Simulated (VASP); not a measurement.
# Ge2As (P4/nmm) in VASP: single point with PBE

Aim: the single point of Ge2As with PBE.

All numbers are computed with VASP 6.6.1; they aren't measurements. Logs are shortened: lines on timing, memory, paths and dates and some standing lists are left out, and cuts for length are marked.

**1. The cell of the first run**

It takes space group P4/nmm (No. 129, tetragonal). The conventional cell has a = 4.858 Å, b = 4.858 Å, c = 5.511 Å, α = 90.00°, β = 90.00°, γ = 90.00°. Ge (site symmetry -4m2) has 4 As at 2.78 Å and 8 Ge at 2.84 to 3.44 Å within 3.7 Å. Ge (site symmetry 4mm) has 6 As at 2.69 to 3.44 Å and 4 Ge at 2.84 Å within 3.6 Å. As (site symmetry 4mm) has 10 Ge at 2.69 to 3.44 Å within 3.6 Å.

**2. Single point, PBE**

INCAR

```
PREC = Accurate ; ENCUT = 500
EDIFF = 1E-6 ; ISMEAR = 0
SIGMA = 0.2 ; LREAL = False
LASPH = True ; NELM = 120
ALGO = Normal ; ISIF = 2
LWAVE = False ; LCHARG = True
GGA = PE ; LELF = True
LVHAR = True ; NBANDS = 42
GGA_COMPAT = False
```

KPOINTS

```
Automatic mesh
0
Gamma
  4 4 3
```

POSCAR

```
Ge2As
1.0
    4.8582529576      0.0000000000      0.0000000000
    0.0000000000      4.8582529576      0.0000000000
    0.0000000000      0.0000000000      5.5114011688
Ge As
4 2
Direct
    0.5000000000      0.5000000000      0.0000000000
    0.5000000000      0.0000000000      0.7323505299
    0.0000000000      0.0000000000      0.0000000000
    0.0000000000      0.5000000000      0.2676494701
    0.5000000000      0.0000000000      0.2435538606
    0.0000000000      0.5000000000      0.7564461394
```

Potentials or basis: VASP PAW PBE potentials, release 64 (Ge_d, As).

Command:

```
cat potpaw_PBE.64/Ge_d/POTCAR potpaw_PBE.64/As/POTCAR > POTCAR
mpirun -np 1 vasp_std > vasp.out
```

OUTCAR:

```text
PREC = Accurate
   ENCUT = 500
   EDIFF = 1E-6
   ISMEAR = 0
   LREAL = False
   LASPH = True
   NELM = 120
   ISIF = 2
   GGA = PE

 ion  position               nearest neighbor table
   1  0.500  0.500  0.000-   5 2.78   6 2.78   5 2.78   6 2.78   2 2.84   2 2.84   4 2.84   4 2.84

   2  0.500  0.000  0.732-   5 2.69   5 2.82   3 2.84   1 2.84   1 2.84   3 2.84
   3  0.000  0.000  0.000-   5 2.78   6 2.78   6 2.78   5 2.78   4 2.84   2 2.84   2 2.84   4 2.84

   4  0.000  0.500  0.268-   6 2.69   6 2.82   1 2.84   3 2.84   3 2.84   1 2.84
   5  0.500  0.000  0.244-   2 2.69   1 2.78   3 2.78   1 2.78   3 2.78   2 2.82
   6  0.000  0.500  0.756-   4 2.69   3 2.78   1 2.78   3 2.78   1 2.78   4 2.82

  LATTYP: Found a simple tetragonal cell.
 ALAT       =     4.8582529576
 C/A-ratio  =     1.1344409640

  Lattice vectors:

 A1 = (   4.8582529576,   0.0000000000,   0.0000000000)
 A2 = (   0.0000000000,   4.8582529576,   0.0000000000)
 A3 = (   0.0000000000,   0.0000000000,   5.5114011688)

Analysis of symmetry for initial positions (statically):
=====================================================================
 Subroutine PRICEL returns:
 Original cell was already a primitive cell.

 Routine SETGRP: Setting up the symmetry group for a
 simple tetragonal supercell.

 Subroutine GETGRP returns: Found 16 space group operations
 (whereof  8 operations were pure point group operations)
 out of a pool of 16 trial point group operations.

The static configuration has the point symmetry D_2d.
 The point group associated with its full space group is D_4h.

Analysis of symmetry for dynamics (positions and initial velocities):
=====================================================================
 Subroutine PRICEL returns:
 Original cell was already a primitive cell.

 Routine SETGRP: Setting up the symmetry group for a
 simple tetragonal supercell.

 Subroutine GETGRP returns: Found 16 space group operations
 (whereof  8 operations were pure point group operations)
 out of a pool of 16 trial point group operations.

The dynamic configuration has the point symmetry D_2d.
 The point group associated with its full space group is D_4h.

 Subroutine INISYM returns: Found 16 space group operations
 (whereof  8 operations are pure point group operations),
 and found     1 'primitive' translations

----------------------------------------------------------------------------------------

                                     Primitive cell

  volume of cell :     130.0835

  direct lattice vectors                    reciprocal lattice vectors
     4.858252958  0.000000000  0.000000000     0.205835309  0.000000000  0.000000000
     0.000000000  4.858252958  0.000000000     0.000000000  0.205835309  0.000000000
     0.000000000  0.000000000  5.511401169     0.000000000  0.000000000  0.181442063

  length of vectors
     4.858252958  4.858252958  5.511401169     0.205835309  0.205835309  0.181442063

  position of ions in fractional coordinates (direct lattice)
     0.500000000  0.500000000  0.000000000
     0.500000000  0.000000000  0.732350530
     0.000000000  0.000000000  0.000000000
     0.000000000  0.500000000  0.267649470
     0.500000000  0.000000000  0.243553861
     0.000000000  0.500000000  0.756446139

  ion indices of the primitive-cell ions
   primitive index   ion index
                 1           1
                 2           2
                 3           3
                 4           4
                 5           5
                 6           6

----------------------------------------------------------------------------------------

 KPOINTS: Automatic mesh

Automatic generation of k-mesh.
 Grid dimensions read from file:
 generate k-points for:    4    4    3

 Generating k-lattice:

  Cartesian coordinates                     Fractional coordinates (reciprocal lattice)
     0.051458827  0.000000000  0.000000000     0.250000000  0.000000000  0.000000000
     0.000000000  0.051458827  0.000000000     0.000000000  0.250000000  0.000000000
     0.000000000  0.000000000  0.060480688     0.000000000  0.000000000  0.333333333

  Length of vectors
     0.051458827  0.051458827  0.060480688

  Shift w.r.t. Gamma in fractional coordinates (k-lattice)
     0.000000000  0.000000000  0.000000000

 Subroutine IBZKPT returns following result:
 ===========================================

 Found     12 irreducible k-points:

 Following reciprocal coordinates:
            Coordinates               Weight
  0.000000  0.000000  0.000000      1.000000
  0.250000  0.000000  0.000000      4.000000
  0.500000  0.000000  0.000000      2.000000
  0.250000  0.250000  0.000000      4.000000
  0.500000  0.250000  0.000000      4.000000
  0.500000  0.500000  0.000000      1.000000
  0.000000  0.000000  0.333333      2.000000
  0.250000  0.000000  0.333333      8.000000
  0.500000  0.000000  0.333333      4.000000
  0.250000  0.250000  0.333333      8.000000
  0.500000  0.250000  0.333333      8.000000
  0.500000  0.500000  0.333333      2.000000
   k-points           NKPTS =     12   k-points in BZ     NKDIM =     12   number of bands    NBANDS=     42
   number of dos      NEDOS =    301   number of ions     NIONS =      6
   total plane-waves  NPLWV =  51840
   dimension x,y,z NGX =    36 NGY =   36 NGZ =   40
   dimension x,y,z NGXF=    72 NGYF=   72 NGZF=   80
   ions per type =               4   2
   NGX,Y,Z   is equivalent  to a cutoff of  12.32, 12.32, 12.07 a.u.
   NGXF,Y,Z  is equivalent  to a cutoff of  24.64, 24.64, 24.13 a.u.
 SYSTEM =  unknown system
   PREC   = accura    normal or accurate (medium, high low for compatibility)
   ISTART =      0    job   : 0-new  1-cont  2-samecut
   ICHARG =      2    charge: 1-file 2-atom 10-const
   ISPIN  =      1    spin polarized calculation?
   LNONCOLLINEAR =      F non collinear calculations
   LSORBIT =      F    spin-orbit coupling
   LASPH  =      T    aspherical Exc in radial PAW
   ENCUT  =  500.0 eV  36.75 Ry    6.06 a.u.   8.86  8.86 10.05*2*pi/ulx,y,z
   NELM   =    120;   NELMIN=  2; NELMDL= -5     # of ELM steps
   EDIFF  = 0.1E-05   stopping-criterion for ELM
   LREAL  =      F    real-space projection
   EDIFFG = 0.1E-04   stopping-criterion for IOM
   NSW    =      0    number of steps for IOM
   IBRION =     -1    ionic relax: 0-MD 1-quasi-New 2-CG
   NFREE  =      0    steps in history (QN), initial steepest desc. (CG)
   ISIF   =      2    stress and relaxation
   ISYM   =      2    0-nonsym 1-usesym 2-fastsym
   POTIM  = 0.5000    time-step for ionic-motion
   TEBEG  =    0.0;   TEEND  =   0.0 temperature during run
   PSTRESS=    0.0 pullay stress
   NELECT =      66.0000    total number of electrons
   NUPDOWN=      -1.0000    fix difference up-down
   EMIN   =  10.00;   EMAX   =-10.00  energy-range for DOS
   EFERMI =   0.00;   METHOD = LEGACY
   ISMEAR =     0;   SIGMA  =   0.20  broadening in eV -4-tet -1-fermi 0-gaus
   EFERMI_NEDOS =   21; number of points for ismear=-14 and -15
   IALGO  =     38    algorithm
   IMIX   =      4    mixing-type and parameters
     AMIX     =   0.40;   BMIX     =  1.00
     AMIX_MAG =   1.60;   BMIX_MAG =  1.00
  volume/ion in A,a.u.               =      21.68       146.31
  Fermi-wavevector in a.u.,A,eV,Ry     =   1.305716  2.467445 23.196494  1.704894
  Thomas-Fermi vector in A             =   2.436566
   LORBIT       =      0    0 simple, 1 ext, 2 COOP (PROOUT), +10 PAW based schemes
   GGA     = PE    functional components
   LHFCALC =     F    Hartree Fock is set to
   AEXX    =    0.0000 exact exchange contribution
   IVDW    =     0    specifies the selected vdW correction
   LEPSILON=     F    determine dielectric tensor
   LRPA    =     F    only Hartree local field effects (RPA)
 non-spin polarized calculation
 Gauss-broadening in eV      SIGMA  =   0.20
  energy-cutoff  :      500.00
  volume of cell :      130.08
 maximum number of plane-waves:      3312
 NGX is ok and might be reduce to    36

 number of electron      65.9999921 magnetization

 Free energy of the ion-electron system (eV)
  ---------------------------------------------------
  ext. energy  EPLUGINS =         0.00000000
  ---------------------------------------------------
  free energy    TOTEN  =       -25.65639750 eV

  energy without entropy =      -25.60130009  energy(sigma->0) =      -25.62884880

 E-fermi :   5.1122     XC(G=0): -10.2374

 val. band max:        5.0735780997   @ k =   0.2500   0.2500   0.3333
 cond. band min:       5.2321369963   @ k =   0.5000   0.2500   0.0000
 fundamental gap:      0.1585588966
 Fermi energy:         5.1121907951

 k-point     1 :       0.0000    0.0000    0.0000
  band No.  band energies     occupation
      1     -19.6052      2.00000
      2     -19.6015      2.00000
      3     -19.5883      2.00000
      4     -19.5828      2.00000
      5     -19.5828      2.00000
      6     -19.5714      2.00000
[... 34 lines left out ...]
     41       9.4794      0.00000
     42      10.5788      0.00000

 k-point     2 :       0.2500    0.0000    0.0000
  band No.  band energies     occupation
      1     -19.6041      2.00000
      2     -19.5950      2.00000
      3     -19.5918      2.00000
      4     -19.5825      2.00000
      5     -19.5814      2.00000
      6     -19.5735      2.00000
[... 34 lines left out ...]
     41      10.1858      0.00000
     42      10.2859      0.00000

 k-point     3 :       0.5000    0.0000    0.0000
  band No.  band energies     occupation
      1     -19.5992      2.00000
      2     -19.5992      2.00000
      3     -19.5796      2.00000
      4     -19.5796      2.00000
      5     -19.5784      2.00000
      6     -19.5784      2.00000
[... 357 lines left out ...]
      4     -19.5834      2.00000
      5     -19.5798      2.00000
      6     -19.5798      2.00000
[... 34 lines left out ...]
     41      10.3265      0.00000
     42      10.3275      0.00000

 k-point    12 :       0.5000    0.5000    0.3333
  band No.  band energies     occupation
      1     -19.6004      2.00000
      2     -19.6004      2.00000
      3     -19.5859      2.00000
      4     -19.5859      2.00000
      5     -19.5815      2.00000
      6     -19.5815      2.00000
[... 34 lines left out ...]
     41       9.4179      0.00000
     42       9.4179      0.00000

------------------------ aborting loop because EDIFF is reached ----------------------------------------

  FORCE on cell =-STRESS in cart. coord.  units (eV):
  Direction    XX          YY          ZZ          XY          YZ          ZX
  --------------------------------------------------------------------------------------
  -------------------------------------------------------------------------------------
  Total        0.3246858      0.3246858      0.5419360      0.0000000      0.0000000      0.0000000
  in kB        3.9990019      3.9990019      6.6747697      0.0000000      0.0000000      0.0000000
  external PRESSURE =       4.8909245 kB  Pullay stress =       0.0000000 kB

 VOLUME and BASIS-vectors are now :
 -----------------------------------------------------------------------------
  energy-cutoff  :      500.00
  volume of cell :      130.08
      direct lattice vectors                 reciprocal lattice vectors
     4.858252958  0.000000000  0.000000000     0.205835309  0.000000000  0.000000000
     0.000000000  4.858252958  0.000000000     0.000000000  0.205835309  0.000000000
     0.000000000  0.000000000  5.511401169     0.000000000  0.000000000  0.181442063

 POSITION                                       TOTAL-FORCE (eV/Angst)
 -----------------------------------------------------------------------------------
      2.42913      2.42913      0.00000         0.000000     -0.000000      0.000000
      2.42913      0.00000      4.03628         0.000000      0.000000      0.011073
      0.00000      0.00000      0.00000        -0.000000      0.000000      0.000000
      0.00000      2.42913      1.47512        -0.000000     -0.000000     -0.011073
      2.42913      0.00000      1.34232         0.000000      0.000000     -0.027425
      0.00000      2.42913      4.16908        -0.000000     -0.000000      0.027425
 -----------------------------------------------------------------------------------
    total drift:                                0.000000      0.000000      0.000000

  FREE ENERGIE OF THE ION-ELECTRON SYSTEM (eV)
  ---------------------------------------------------
  free  energy   TOTEN  =       -25.6563975035 eV

  energy  without entropy=      -25.6013000941  energy(sigma->0) =      -25.62884880
```

Run time: 57 s. Hardware: 1 thread of Intel Xeon 8481C, shared host; peak memory 0.23 GiB.

What came out:

```
Free energy            : -25.6564 eV
Pressure               : 0.5 GPa
Largest force          : 0.027 eV/Å
Band gap on the k mesh : zero (bands 33 and 34 overlap by 2.41 eV)
```

Forces on the atoms (eV/Å):
```
Ge   0.000  0.000  0.000
Ge   0.000  0.000  0.011
Ge   0.000  0.000  0.000
Ge   0.000  0.000 -0.011
As   0.000  0.000 -0.027
As   0.000  0.000  0.027
```

Stress tensor (GPa, compression positive):
```
0.40 0.00 0.00
0.00 0.40 0.00
0.00 0.00 0.67
```

Caveat: the k points lie up to 0.38 Å⁻¹ apart, too coarse for converged energies and pressures of a metal.

The gap in the log of VASP goes by the Fermi energy; the results here count the filled bands.